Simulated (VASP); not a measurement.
SiNi:

```xyz
16
Lattice="0.0000 3.3971 5.5985 5.1384 0.0000 5.5985 5.1384 3.3971 0.0000" Properties=species:S:1:pos:R:3 pbc="T T T"
Si    4.2181    2.5478    3.2798
Si    9.3566    5.9449    8.8783
Si    0.9203    0.8493    2.3187
Si    6.0587    4.2463    7.9172
Si    6.7874    2.5478    5.1179
Si    1.6489    2.5478    5.1179
Si    8.6279    4.2463    6.0791
Si    3.4895    4.2463    6.0791
Ni    2.6124    0.8493    3.8550
Ni    7.7508    4.2463    9.4535
Ni    2.5260    2.5478    1.7435
Ni    7.6644    5.9449    7.3420
Ni    5.1816    0.8493    4.5428
Ni    5.1816    4.2463    4.5428
Ni    5.0952    2.5478    6.6542
Ni    5.0952    5.9449    6.6542
```

Base run:

```yaml
Program: VASP 6.6.1
Functional: LDA
Potentials_or_basis: VASP PAW LDA potentials, release 64 (Si, Ni)
Cutoff: 600 eV
k_mesh: 4 × 4 × 4
Occupations: methfessel-paxton, width 0.1 eV
Spin: no spin polarisation
```

Its results: band gap on the k mesh zero (bands 56 and 57 overlap by 0.45 eV); pressure -10.3 GPa; largest force 0.143 eV/Å.

Task: The run is repeated on the same cell with these changes: functional from LDA to PBEsol; potentials or basis from VASP PAW LDA potentials, release 64 (Si, Ni) to VASP PAW PBE potentials, release 64 (Si, Ni). What comes out?

Result: Band gap on the k mesh zero (bands 56 and 57 overlap by 0.45 eV); pressure -5.9 GPa; largest force 0.059 eV/Å.

Caveats: the cell stands under tension; the PAW data sets were made with another functional, which shifts forces and pressure a little (at least some runs).

Wall-clock times with 16 atoms in the input: PBEsol single point, 9.6 min; LDA single point, 12 min. They ran on one MPI rank of virtual AMD Turin. Launch command: `mpirun -np 1 vasp_std > vasp.out`. This isn't a like-for-like benchmark. The hosts were shared, so the times are rough.
